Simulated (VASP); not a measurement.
Input of a VASP 6.6.1 run:

Contents of INCAR:

```
SYSTEM = S
PREC = Accurate ; ENCUT = 500
EDIFF = 1E-6 ; ISMEAR = 0
SIGMA = 0.1 ; LREAL = .FALSE.
LASPH = .TRUE. ; NELM = 120
ALGO = Normal ; ISIF = 2
LWAVE = .FALSE. ; LCHARG = .FALSE.
GGA = PE ; NBANDS = 13
GGA_COMPAT = .FALSE.
```

Contents of KPOINTS:

```
Automatic mesh
0
G
  6 6 6
  0 0 0
```

POSCAR

```
S
1.0
    0.0000000000      3.1630560329      3.1630560329
    3.1630560329      0.0000000000      3.1630560329
    3.1630560329      3.1630560329      0.0000000000
S
2
Direct
    0.5000000000      0.5000000000      0.5000000000
    0.7500000000      0.7500000000      0.7500000000
```

Potentials or basis: VASP PAW PBE potentials, release 64 (S).

Launch:

```bash
$ cat potpaw_PBE.64/S/POTCAR > POTCAR
$ mpirun -np 1 vasp_std > vasp.out
```

(1) What does it give for the band gap on the k mesh?

(2) Predict the pressure.

## Answers

(1) zero (bands 6 and 7 overlap by 0.82 eV).

(2) -7.2 GPa.

Caveat: the cell stands under tension.

Time and hardware: the PBE single point behind this (2 atoms in its input) took 20 s on one MPI rank of Intel Xeon 8259CL. The host was shared, so the time is rough.
